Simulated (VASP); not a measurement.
# Gd (Im-3m) in VASP: notebook

Aim: see how the results for Gd move with the level of theory and the settings. Levels: PBE, r2SCAN. Tasks: single point.

All numbers are computed with VASP 6.6.1; they aren't measurements. Logs are shortened: lines on timing, memory, paths and dates and some standing lists are left out, and cuts for length are marked.

## Step 1: The cell of the first run

Symmetry: Im-3m, No. 229, cubic system. Conventional cell: a = 4.050 Å, b = 4.050 Å, c = 4.050 Å, α = 90.00°, β = 90.00°, γ = 90.00°. Within 4.6 Å of Gd (site symmetry m-3m) lie 14 Gd at 3.51 to 4.05 Å.

This isn't the form of Gd at room conditions, which is hcp.

## Step 2: Single point, PBE, collinear spin, ferromagnetic start

Contents of INCAR:

```
ALGO     = Normal         # electronic algorithm
EDIFF    = 1E-6           # SCF threshold, eV
ENCUT    = 520            # plane-wave cutoff, eV
GGA      = PE             # functional
ISIF     = 2              # what is computed and relaxed
ISMEAR   = -1             # smearing method
ISPIN    = 2              # spin polarisation
LASPH    = T              # aspherical terms in the spheres
LCHARG   = T              # write CHGCAR
LELF     = T              # ELF
LMAXMIX  = 6              # l up to which the mixer works
LORBIT   = 11             # projections on sites
LREAL    = F              # projectors in reciprocal space
LVHAR    = T            
LWAVE    = F              # write WAVECAR
MAGMOM   = 14             # initial moments
NBANDS   = 19             # bands
NELM     = 150            # most SCF steps
NUPDOWN  = 14.0           # fixed moment
PREC     = Accurate       # precision mode
SIGMA    = 0.05           # smearing width, eV
```

Contents of KPOINTS:

```
k-points
0
Gamma
  8 8 8
```

Contents of POSCAR:

```
Gd
1.0
   -2.0250000000      2.0250000000      2.0250000000
    2.0250000000     -2.0250000000      2.0250000000
    2.0250000000      2.0250000000     -2.0250000000
Gd
1
Direct
    0.0000000000      0.0000000000      0.0000000000
```

Potentials or basis: VASP PAW PBE potentials, release 64 (Gd).

On the command line:

```bash
$ cat potpaw_PBE.64/Gd/POTCAR > POTCAR
$ mpirun -np 1 vasp_std > vasp.out
```

OUTCAR:

```text
EDIFF = 1E-6
   ENCUT = 520
   GGA = PE
   ISIF = 2
   ISMEAR = -1
   ISPIN = 2
   LASPH = T
   LORBIT = 11
   LREAL = F
   NELM = 150
   NUPDOWN = 14.0
   PREC = Accurate

 ion  position               nearest neighbor table
   1  0.000  0.000  0.000-

  LATTYP: Found a body centered cubic cell.
 ALAT       =     4.0500000000

  Lattice vectors:

 A1 = (  -2.0250000000,   2.0250000000,   2.0250000000)
 A2 = (   2.0250000000,  -2.0250000000,   2.0250000000)
 A3 = (   2.0250000000,   2.0250000000,  -2.0250000000)

Analysis of symmetry for initial positions (statically):
=====================================================================
 Subroutine PRICEL returns:
 Original cell was already a primitive cell.

 Routine SETGRP: Setting up the symmetry group for a
 body centered cubic supercell.

 Subroutine GETGRP returns: Found 48 space group operations
 (whereof 48 operations were pure point group operations)
 out of a pool of 48 trial point group operations.

The static configuration has the point symmetry O_h .

Analysis of symmetry for dynamics (positions and initial velocities):
=====================================================================
 Subroutine PRICEL returns:
 Original cell was already a primitive cell.

 Routine SETGRP: Setting up the symmetry group for a
 body centered cubic supercell.

 Subroutine GETGRP returns: Found 48 space group operations
 (whereof 48 operations were pure point group operations)
 out of a pool of 48 trial point group operations.

The dynamic configuration has the point symmetry O_h .

Analysis of structural, dynamic, and magnetic symmetry:
=====================================================================
 Subroutine PRICEL returns:
 Original cell was already a primitive cell.

 Routine SETGRP: Setting up the symmetry group for a
 body centered cubic supercell.

 Subroutine GETGRP returns: Found 48 space group operations
 (whereof 48 operations were pure point group operations)
 out of a pool of 48 trial point group operations.

The overall configuration has the point symmetry O_h .

 Subroutine INISYM returns: Found 48 space group operations
 (whereof 48 operations are pure point group operations),
 and found     1 'primitive' translations

----------------------------------------------------------------------------------------

                                     Primitive cell

  volume of cell :      33.2151

  direct lattice vectors                    reciprocal lattice vectors
    -2.025000000  2.025000000  2.025000000     0.000000000  0.246913580  0.246913580
     2.025000000 -2.025000000  2.025000000     0.246913580  0.000000000  0.246913580
     2.025000000  2.025000000 -2.025000000     0.246913580  0.246913580  0.000000000

  length of vectors
     3.507402885  3.507402885  3.507402885     0.349188534  0.349188534  0.349188534

  position of ions in fractional coordinates (direct lattice)
     0.000000000  0.000000000  0.000000000

  ion indices of the primitive-cell ions
   primitive index   ion index
                 1           1

----------------------------------------------------------------------------------------

 KPOINTS: k-points

Automatic generation of k-mesh.
 Grid dimensions read from file:
 generate k-points for:    8    8    8

 Generating k-lattice:

  Cartesian coordinates                     Fractional coordinates (reciprocal lattice)
     0.000000000  0.030864198  0.030864198     0.125000000  0.000000000  0.000000000
     0.030864198  0.000000000  0.030864198     0.000000000  0.125000000  0.000000000
     0.030864198  0.030864198  0.000000000     0.000000000  0.000000000  0.125000000

  Length of vectors
     0.043648567  0.043648567  0.043648567

  Shift w.r.t. Gamma in fractional coordinates (k-lattice)
     0.000000000  0.000000000  0.000000000

 Subroutine IBZKPT returns following result:
 ===========================================

 Found     29 irreducible k-points:

 Following reciprocal coordinates:
            Coordinates               Weight
  0.000000  0.000000  0.000000      1.000000
  0.125000  0.000000  0.000000     12.000000
  0.250000  0.000000  0.000000     12.000000
  0.375000  0.000000  0.000000     12.000000
  0.500000  0.000000  0.000000      6.000000
  0.125000  0.125000  0.000000     24.000000
[... 16 lines left out ...]
 -0.250000  0.250000  0.250000      6.000000
 -0.375000  0.375000  0.250000     24.000000
 [... further k-points ...]
   k-points           NKPTS =     29   k-points in BZ     NKDIM =     29   number of bands    NBANDS=     19
   number of dos      NEDOS =    301   number of ions     NIONS =      1
   total plane-waves  NPLWV =  21952
   dimension x,y,z NGX =    28 NGY =   28 NGZ =   28
   dimension x,y,z NGXF=    56 NGYF=   56 NGZF=   56
   ions per type =               1
   NGX,Y,Z   is equivalent  to a cutoff of  13.27, 13.27, 13.27 a.u.
   NGXF,Y,Z  is equivalent  to a cutoff of  26.54, 26.54, 26.54 a.u.
 SYSTEM =  unknown system
   PREC   = accura    normal or accurate (medium, high low for compatibility)
   ISTART =      0    job   : 0-new  1-cont  2-samecut
   ICHARG =      2    charge: 1-file 2-atom 10-const
   ISPIN  =      2    spin polarized calculation?
   LNONCOLLINEAR =      F non collinear calculations
   LSORBIT =      F    spin-orbit coupling
   LASPH  =      T    aspherical Exc in radial PAW
   ENCUT  =  520.0 eV  38.22 Ry    6.18 a.u.   6.52  6.52  6.52*2*pi/ulx,y,z
   NELM   =    150;   NELMIN=  2; NELMDL= -5     # of ELM steps
   EDIFF  = 0.1E-05   stopping-criterion for ELM
   LREAL  =      F    real-space projection
   EDIFFG = 0.1E-04   stopping-criterion for IOM
   NSW    =      0    number of steps for IOM
   IBRION =     -1    ionic relax: 0-MD 1-quasi-New 2-CG
   NFREE  =      0    steps in history (QN), initial steepest desc. (CG)
   ISIF   =      2    stress and relaxation
   ISYM   =      2    0-nonsym 1-usesym 2-fastsym
   POTIM  = 0.5000    time-step for ionic-motion
   TEBEG  =    0.0;   TEEND  =   0.0 temperature during run
   PSTRESS=    0.0 pullay stress
   NELECT =      18.0000    total number of electrons
   NUPDOWN=      14.0000    fix difference up-down
   EMIN   =  10.00;   EMAX   =-10.00  energy-range for DOS
   EFERMI =   0.00;   METHOD = LEGACY
   ISMEAR =    -1;   SIGMA  =   0.05  broadening in eV -4-tet -1-fermi 0-gaus
   EFERMI_NEDOS =   21; number of points for ismear=-14 and -15
   IALGO  =     38    algorithm
   IMIX   =      4    mixing-type and parameters
     AMIX     =   0.40;   BMIX     =  1.00
     AMIX_MAG =   1.60;   BMIX_MAG =  1.00
  volume/ion in A,a.u.               =      33.22       224.15
  Fermi-wavevector in a.u.,A,eV,Ry     =   1.334711  2.522238 24.238153  1.781454
  Thomas-Fermi vector in A             =   2.463472
   LORBIT       =     11    0 simple, 1 ext, 2 COOP (PROOUT), +10 PAW based schemes
   GGA     = PE    functional components
   LHFCALC =     F    Hartree Fock is set to
   AEXX    =    0.0000 exact exchange contribution
   IVDW    =     0    specifies the selected vdW correction
   LEPSILON=     F    determine dielectric tensor
   LRPA    =     F    only Hartree local field effects (RPA)
 spin polarized calculation
  energy-cutoff  :      520.00
  volume of cell :       33.22
 maximum number of plane-waves:       935
 NGX is ok and might be reduce to    28

 number of electron      18.0000009 magnetization      14.0000011

 Free energy of the ion-electron system (eV)
  ---------------------------------------------------
  ext. energy  EPLUGINS =         0.00000000
  ---------------------------------------------------
  free energy    TOTEN  =        33.24750130 eV

  energy without entropy =       33.28618076  energy(sigma->0) =       33.26684103

 E-fermi : -16.9734     XC(G=0):  -9.8429

 val. band max:        5.0525399467   @ k =  -0.3750   0.3750   0.1250
 cond. band min:     -16.9533980049   @ k =   0.3750   0.2500   0.0000
 fundamental gap:    -22.0059379516
 Fermi energy:         5.1375160783

 spin component 1

 k-point     1 :       0.0000    0.0000    0.0000
  band No.  band energies     occupation
      1     -45.9953      1.00000
      2     -22.7348      1.00000
      3     -22.7348      1.00000
      4     -22.7348      1.00000
      5      -5.9918      1.00000
      6      -5.9918      1.00000
[... 11 lines left out ...]
     18      12.6713      0.00000
     19      12.6713      0.00000

 k-point     2 :       0.1250    0.0000    0.0000
  band No.  band energies     occupation
      1     -45.9874      1.00000
      2     -22.8187      1.00000
      3     -22.7622      1.00000
      4     -22.7349      1.00000
      5      -5.9881      1.00000
      6      -5.9832      1.00000
[... 476 lines left out ...]
 k-point    24 :      -0.3750    0.3750    0.2500
  band No.  band energies     occupation
      1     -45.9278      1.00000
      2     -23.1445      1.00000
      3     -22.9955      1.00000
      4     -22.9410      1.00000
      5      -5.9819      1.00000
      6      -5.9566      1.00000
[... 11 lines left out ...]
     18      10.9458      0.00000
     19      12.4506      0.00000

 [... further k-points ...]

 spin component 2

 k-point     1 :       0.0000    0.0000    0.0000
  band No.  band energies     occupation
      1     -39.4130      1.00000
      2     -16.5480      0.00020
      3     -16.5480      0.00020
      4     -16.5480      0.00020
      5       0.0754      0.00000
      6       0.7420      0.00000
[... 11 lines left out ...]
     18      15.5693      0.00000
     19      15.5693      0.00000

 k-point     2 :       0.1250    0.0000    0.0000
  band No.  band energies     occupation
      1     -39.4028      1.00000
      2     -16.6637      0.00204
      3     -16.5837      0.00041
      4     -16.5486      0.00020
      5       0.5176      0.00000
      6       0.7476      0.00000
[... 476 lines left out ...]
 k-point    24 :      -0.3750    0.3750    0.2500
  band No.  band energies     occupation
      1     -39.3262      1.00000
      2     -17.0983      0.92403
      3     -16.8897      0.15803
      4     -16.8220      0.04624
      5       0.7339      0.00000
      6       0.7984      0.00000
[... 11 lines left out ...]
     18      15.0494      0.00000
     19      16.4569      0.00000

 [... further k-points ...]

------------------------ aborting loop because EDIFF is reached ----------------------------------------

  FORCE on cell =-STRESS in cart. coord.  units (eV):
  Direction    XX          YY          ZZ          XY          YZ          ZX
  --------------------------------------------------------------------------------------
  -------------------------------------------------------------------------------------
  Total        2.0518794      2.0518794      2.0518794      0.0000000      0.0000000      0.0000000
  in kB       98.9754168     98.9754168     98.9754168      0.0000000      0.0000000      0.0000000
  external PRESSURE =      98.9754168 kB  Pullay stress =       0.0000000 kB

 VOLUME and BASIS-vectors are now :
 -----------------------------------------------------------------------------
  energy-cutoff  :      520.00
  volume of cell :       33.22
      direct lattice vectors                 reciprocal lattice vectors
    -2.025000000  2.025000000  2.025000000     0.000000000  0.246913580  0.246913580
     2.025000000 -2.025000000  2.025000000     0.246913580  0.000000000  0.246913580
     2.025000000  2.025000000 -2.025000000     0.246913580  0.246913580  0.000000000

 POSITION                                       TOTAL-FORCE (eV/Angst)
 -----------------------------------------------------------------------------------
      0.00000      0.00000      0.00000         0.000000      0.000000      0.000000
 -----------------------------------------------------------------------------------
    total drift:                                0.000000     -0.000000      0.000000

  FREE ENERGIE OF THE ION-ELECTRON SYSTEM (eV)
  ---------------------------------------------------
  free  energy   TOTEN  =        33.2475013006 eV

  energy  without entropy=       33.2861807607  energy(sigma->0) =       33.26684103

 total charge

# of ion       s       p       d       f       tot
--------------------------------------------------
    1        2.035   3.706   2.206   6.941  14.888

 magnetization (x)

# of ion       s       p       d       f       tot
--------------------------------------------------
    1        0.082   1.928   2.206   6.941  11.156
```

Run time: 29 s. Hardware: 1 thread of AMD EPYC 9R45 (Zen 5), shared host; peak memory 0.16 GiB.

What came out:

```yaml
Free_energy: 33.2475 eV
Pressure: 9.9 GPa
Net_moment: 14.00 μB per cell
Site_moments: Gd +11.16 μB
Valence_electrons_inside_the_program's_atomic_spheres: Gd 14.89
```

Caveat: the cell stands under pressure; spin-orbit coupling is left out, which moves the levels of the heavy elements; the total moment is fixed, so each spin has its own Fermi level and the state may be an excited one; semilocal functionals describe open f shells poorly, which spoils levels, moments and volumes.

## Step 3: Single point, r2SCAN, collinear spin, ferromagnetic start

POSCAR is that of step 2.

Contents of INCAR.step1:

```
SYSTEM = Gd
PREC = Accurate
ENCUT = 520
ISMEAR = -1
SIGMA = 0.05
LREAL = .False.
LASPH = .True.
NELM = 150
ISPIN = 2
MAGMOM = 7
LMAXMIX = 6
NBANDS = 19
GGA = PE
ALGO = Normal
EDIFF = 1E-4
LWAVE = .True.
LCHARG = .False.
```

Contents of INCAR.step2:

```
SYSTEM = Gd
PREC = Accurate
ENCUT = 520
EDIFF = 1E-6
ISMEAR = -1
SIGMA = 0.05
LREAL = .False.
LASPH = .True.
NELM = 150
ALGO = Normal
ISIF = 2
LWAVE = .False.
LCHARG = .True.
ISPIN = 2
MAGMOM = 7
LORBIT = 11
LMAXMIX = 6
METAGGA = R2SCAN
LMIXTAU = .True.
LELF = .True.
LVHAR = .True.
NBANDS = 19
ISTART = 1
```

Contents of KPOINTS:

```
regular mesh
0
Gamma
  9 9 9
  0 0 0
```

Potentials or basis: VASP PAW PBE potentials, release 64 (Gd).

On the command line:

```bash
$ cat potpaw_PBE.64/Gd/POTCAR > POTCAR
$ cp INCAR.step1 INCAR
$ mpirun -np 1 vasp_std > vasp.out
$ cp INCAR.step2 INCAR
$ mpirun -np 1 vasp_std > vasp.out
```

OUTCAR:

```text
SYSTEM = Gd
   PREC = Accurate
   ENCUT = 520
   EDIFF = 1E-6
   ISMEAR = -1
   LREAL = .False.
   LASPH = .True.
   NELM = 150
   ISIF = 2
   ISPIN = 2
   LORBIT = 11
   METAGGA = R2SCAN
   ISTART = 1

 ion  position               nearest neighbor table
   1  0.000  0.000  0.000-

  LATTYP: Found a body centered cubic cell.
 ALAT       =     4.0500000000

  Lattice vectors:

 A1 = (  -2.0250000000,   2.0250000000,   2.0250000000)
 A2 = (   2.0250000000,  -2.0250000000,   2.0250000000)
 A3 = (   2.0250000000,   2.0250000000,  -2.0250000000)

Analysis of symmetry for initial positions (statically):
=====================================================================
 Subroutine PRICEL returns:
 Original cell was already a primitive cell.

 Routine SETGRP: Setting up the symmetry group for a
 body centered cubic supercell.

 Subroutine GETGRP returns: Found 48 space group operations
 (whereof 48 operations were pure point group operations)
 out of a pool of 48 trial point group operations.

The static configuration has the point symmetry O_h .

Analysis of symmetry for dynamics (positions and initial velocities):
[... 711 lines left out ...]

 k-point     1 :       0.0000    0.0000    0.0000
  band No.  band energies     occupation
      1     -40.3267      1.00000
      2     -17.7143      1.00000
      3     -17.7143      1.00000
      4     -17.7143      1.00000
      5      -1.1000      1.00000
      6       4.2796      0.00000
[... 517 lines left out ...]
     18      12.8646      0.00000
     19      15.1173      0.00000

 [... further k-points ...]

------------------------ aborting loop because EDIFF is reached ----------------------------------------

  FORCE on cell =-STRESS in cart. coord.  units (eV):
  Direction    XX          YY          ZZ          XY          YZ          ZX
  --------------------------------------------------------------------------------------
  -------------------------------------------------------------------------------------
  Total        0.0697936      0.0697936      0.0697936     -0.0000000     -0.0000000     -0.0000000
  in kB        3.3665990      3.3665990      3.3665990     -0.0000000     -0.0000000     -0.0000000
  external PRESSURE =       3.3665990 kB  Pullay stress =       0.0000000 kB

 VOLUME and BASIS-vectors are now :
 -----------------------------------------------------------------------------
  energy-cutoff  :      520.00
  volume of cell :       33.22
      direct lattice vectors                 reciprocal lattice vectors
    -2.025000000  2.025000000  2.025000000     0.000000000  0.246913580  0.246913580
     2.025000000 -2.025000000  2.025000000     0.246913580  0.000000000  0.246913580
     2.025000000  2.025000000 -2.025000000     0.246913580  0.246913580  0.000000000

 POSITION                                       TOTAL-FORCE (eV/Angst)
 -----------------------------------------------------------------------------------
      0.00000      0.00000      0.00000         0.000000     -0.000000      0.000000
 -----------------------------------------------------------------------------------
    total drift:                                0.000000      0.000000      0.000000

  FREE ENERGIE OF THE ION-ELECTRON SYSTEM (eV)
  ---------------------------------------------------
  free  energy   TOTEN  =       -40.9542061823 eV

  energy  without entropy=      -40.9392234089  energy(sigma->0) =      -40.94671480

 total charge

# of ion       s       p       d       f       tot
--------------------------------------------------
    1        2.073   5.598   0.599   6.927  15.198

 magnetization (x)

# of ion       s       p       d       f       tot
--------------------------------------------------
    1        0.001  -0.095   0.298   6.898   7.102
```

Run time: 2.3 min. Hardware: 1 thread of AMD EPYC 9R45 (Zen 5), shared host; peak memory 0.18 GiB.

What came out:

```yaml
Free_energy: -40.9542 eV
Pressure: 0.3 GPa
Band_gap_on_the_k_mesh: zero (filled and empty bands overlap)
Net_moment: 7.97 μB per cell
Site_moments: Gd +7.10 μB
Valence_electrons_inside_the_program's_atomic_spheres: Gd 15.20
```

Levels at points of the mesh, in eV from the Fermi level:
Spin up:
```
           k point  band 9  band 10  band 11  band 12  band 13  band 14  band 15  band 16  band 17  band 18
(0.00, 0.00, 0.00)   -5.64    -5.64    -5.61    -5.58     1.34     1.34     1.34     3.62     3.62    10.67
```
Spin down:
```csv
k point,band 1,band 2,band 3,band 4,band 5,band 6,band 7,band 8,band 9,band 10
"(0.00, 0.00, 0.00)",-43.26,-20.65,-20.65,-20.65,-4.04,1.34,1.34,1.34,1.68,1.68
```

Caveat: the PAW data sets were made with another functional, which shifts forces and pressure a little; spin-orbit coupling is left out, which moves the levels of the heavy elements; semilocal functionals describe open f shells poorly, which spoils levels, moments and volumes. The state reached can hang on the start; a lower one may exist.

(Part 1 of 2 ends here.)

The gap in the log of VASP goes by the Fermi energy; the results here count the filled bands.